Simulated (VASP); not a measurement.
Write the native input for VASP 6.6.1 that does the following.

* Task: relaxation of cell and atoms
* Functional: PBEsol
* Dispersion: D4
* Potentials or basis: VASP PAW PBE potentials, release 64 (P)
* Cutoff: 500 eV
* k mesh: 24 × 24 × 24
* Occupations: gaussian, width 0.1 eV
* Spin: no spin polarisation
* Target pressure: 48 GPa
* Dipole correction: no
* Further INCAR settings: ALGO = Normal; EDIFF = 1e-07; IBRION = 2; EDIFFG = -0.004; NSW = 70; ISIF = 3

The structure of P lies in POSCAR:

```
P
1.0
   -1.2925810299      1.2925810299      1.2925810299
    1.2925810299     -1.2925810299      1.2925810299
    1.2925810299      1.2925810299     -1.2925810299
P
1
Direct
    0.0000000000      0.0000000000      0.0000000000
```

This isn't the form of P at room conditions, which is orthorhombic.

The input as run:

INCAR

```
SYSTEM = P
ALGO = Normal
EDIFF = 1E-7
EDIFFG = -0.004
ENCUT = 500
GGA = PS
GGA_COMPAT = .False.
IBRION = 2
ISIF = 3
ISMEAR = 0
IVDW = 13
LASPH = .True.
LCHARG = .False.
LREAL = .False.
LWAVE = .False.
NELM = 120
NELMIN = 4
NSW = 70
PREC = Accurate
PSTRESS = 480.0
SIGMA = 0.1
```

KPOINTS

```
k-points
0
Gamma
  24 24 24
  0 0 0
```

Potentials or basis: VASP PAW PBE potentials, release 64 (P).

The run is started by

```console
$ cat potpaw_PBE.64/P/POTCAR > POTCAR
$ mpirun -np 1 vasp_std > vasp.out
```

Results of the run:

```
Relaxed volume                                             : 10.35 Å³/atom
Relaxed cell                                               : a = 2.378 Å, b = 2.378 Å, c = 2.378 Å, α = 109.47°, β = 109.47°, γ = 109.47°
Space group after relaxing (to 0.1 Å)                      : Im-3m (No. 229)
Energy change on relaxing (the run minimises the enthalpy) : -845.4 meV/atom
Ionic steps                                                : 21
Pressure after relaxing                                    : 48.0 GPa
Band gap on the k mesh                                     : zero (an odd number of electrons rules out a gap without spin polarisation)
Dispersion energy per atom                                 : -0.388 eV
```

Caveat: the cell is relaxed towards a set pressure, so the run minimises the enthalpy, not the energy; the volume moved by over 15 % at a fixed basis, so the end points are rough; the PAW data sets were made with another functional, which shifts forces and pressure a little; an odd number of electrons without spin polarisation forces a metal; a magnetic or distorted state may lie lower.

Run time: 80 s on 1 thread of Intel(R) Xeon(R) Processor (Emerald Rapids), on a shared host, peak memory 0.13 GiB.
